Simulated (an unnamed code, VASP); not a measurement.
**Two plane-wave programs on WSeS**

The input INCAR:

```
SYSTEM = WSeS
PREC = Accurate
ENCUT = 400
EDIFF = 1E-6
ISMEAR = 0
SIGMA = 0.04
LREAL = .FALSE.
LASPH = .TRUE.
NELM = 120
ALGO = Normal
ISIF = 2
LWAVE = .FALSE.
LCHARG = .TRUE.
LDIPOL = .TRUE.
IDIPOL = 3
DIPOL = 0.5 0.5 0.625
GGA = PS
IVDW = 12
LELF = .TRUE.
LVHAR = .TRUE.
LVACPOTAV = .TRUE.
NBANDS = 20
GGA_COMPAT = .FALSE.
NELMDL = -8
```

Contents of KPOINTS:

```
regular mesh
0
G
  12 12 1
  0 0 0
```

Contents of POSCAR:

```
WSeS
1.0
    3.1525916667      0.0000000000      0.0000000000
   -1.5762958334      2.7302244712      0.0000000000
    0.0000000000      0.0000000000     24.5400000000
Se W S
1 1 1
Direct
    0.0000000000      0.0000000000      0.5569043565
    0.3333333333      0.6666666667      0.6269725894
    0.0000000000      0.0000000000      0.6901824866
```

Input for the unnamed code:

```yaml
crystal:
  lattice:
    - [3.1525916667, 0.0, 0.0]
    - [-1.5762958334, 2.7302244712, 0.0]
    - [0.0, 0.0, 24.54]
  atoms:
    - { symbol: Se, position: [0.0, 0.0, 0.5569043565] }
    - { symbol: W, position: [0.3333333333, 0.6666666667, 0.6269725894] }
    - { symbol: S, position: [0.0, 0.0, 0.6901824866] }
basis:
  ecutwfc: 420
kpoints:
  mp_grid: { grid: [12, 12, 1] }
hamiltonian:
  xc: pbesol
  dispersion: d3bj
  pseudopotentials: { kind: paw, paw: { folder: soft_1 } }
scf:
  occupations: { method: gaussian, width: 0.04 }
  n_extra_bands: 7
  max_iter: 160
output:
  forces: true
  eigenvalues: true
  write_density: true
  write_potential: true
  elf: true
  volumetric_format: npy
efield:
  axis: 3
  dipole_correction: true
```

Alike in both runs: task single point; functional PBEsol; dispersion D3(BJ); k mesh 12 × 12 × 1; occupations gaussian, width 0.04 eV; no spin polarisation.

|  | VASP | unnamed code |
| --- | --- | --- |
| version | VASP 6.6.1 | unnamed code |
| potentials or method | VASP PAW PBE potentials, release 64 (Se, W_sv, S), cutoff 400 eV | scalar-relativistic, plane waves, PAW |
| valence electrons in the cell | 26 | 36 |

The unnamed code gave:

| Quantity | Value |
| --- | --- |
| gap on the k mesh at the Fermi level (eV) | 1.75 |
| least direct gap on the mesh (eV) | 2.08 |
| rms of the force components (eV/Å) | 0.037 |

**Question.** Estimate VASP's values.

**Answer.** gap on the k mesh at the Fermi level (eV): 1.76; least direct gap on the mesh (eV): 2.07; rms of the force components (eV/Å): 0.065.

VASP's potentials were made for PBE, not for PBEsol, and the unnamed code warns of the same on its side. Atom by atom the forces differ by 0.028 eV/Å (rms over components). VASP's potentials hold 26 valence electrons a cell and the unnamed code's 36, so a difference there can come from the potentials and not from the codes. The unnamed code's warnings: xc potential rough in thin density.

Neither program's run includes spin-orbit coupling.

Cost of the runs:

|  | unnamed code | VASP |
| --- | --- | --- |
| wall time | 7.3 s | not given |
| run on | 2 threads | 1 core |
| processor | AMD EPYC 7R43 (Zen 3) | Intel Xeon Platinum 8259CL (Skylake/Cascade Lake) |
| launch command | `dft run input.yaml --threads 2 --pin off --max-ram 5120MiB --backend cpu --events-out ev --progress --plain --runs-dir out` | `mpirun -np 1 vasp_std > vasp.out` |

Each run was timed once on a shared host, so it is rough. A run may also have computed things that aren't shown. The unnamed code was a development build. These times show the scale of the cost.
